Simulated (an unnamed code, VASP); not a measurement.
# MgSnO2 in VASP and in the unnamed code

```
CELL_PARAMETERS angstrom
3.80847 -0.00124 -0.00834
0.00038 3.98403 0.00039
-0.01614 0.00054 9.56121
ATOMIC_POSITIONS crystal
Mg 0.00029 0.50000 0.47673
Mg 0.50067 0.99998 0.52296
Sn 0.00068 0.49995 0.12073
Sn 0.49836 0.00008 0.87945
O 0.50092 0.49998 0.54258
O 0.00005 0.00000 0.45748
O 0.49948 0.49998 0.99548
O 0.99955 0.00003 0.00459
```

Change from the starting cell: cell x1, atoms moved at random (sigma 0.1 Å) and cell strained at random (1.5 %), then relaxed without symmetry.

Alike in both runs: functional PBE; k mesh 4 × 4 × 2; occupations gaussian, width 0.1 eV; no spin polarisation.

The unnamed code relaxed the structure, and its values are those at the end. VASP's run is a single point on that final structure, the one shown.

```csv
,VASP,unnamed code
version,VASP 6.6.1,unnamed code
potentials or method,"VASP PAW PBE potentials, release 64 (Mg, Sn_d, O)","scalar-relativistic, plane waves, PAW"
plane-wave cutoff (eV),520,420
valence electrons in the cell,56,72
```

```tsv
	VASP	unnamed code	unnamed code less VASP
gap on the k mesh at the Fermi level (eV)	1.94	1.98	+0.036
least direct gap on the mesh (eV)	1.96	2.00	+0.033
pressure (GPa)	-0.1	-0.1	+0.02
rms of the force components (eV/Å)	0.027	0.006	-0.0202
```

VASP's potentials hold 56 valence electrons a cell and the unnamed code's 72, so a difference there can come from the potentials and not from the codes.

How long it took:

|  | VASP | unnamed code |
| --- | --- | --- |
| wall time | not given | 104 s |
| run on | 1 core | 1 thread |
| processor | Intel Xeon 8259CL | Intel Xeon at 2.7 GHz |
| launch command | `mpirun -np 1 vasp_std > vasp.out` | `dft run input.yaml --threads 1 --pin off --max-ram 2560MiB --backend cpu --events-out ev --progress --plain --runs-dir out` |

Each time is that of a single run on a host shared with other jobs, which can slow it. The unnamed code's time covers its whole relaxation, of 8 steps. The unnamed code was a development build.
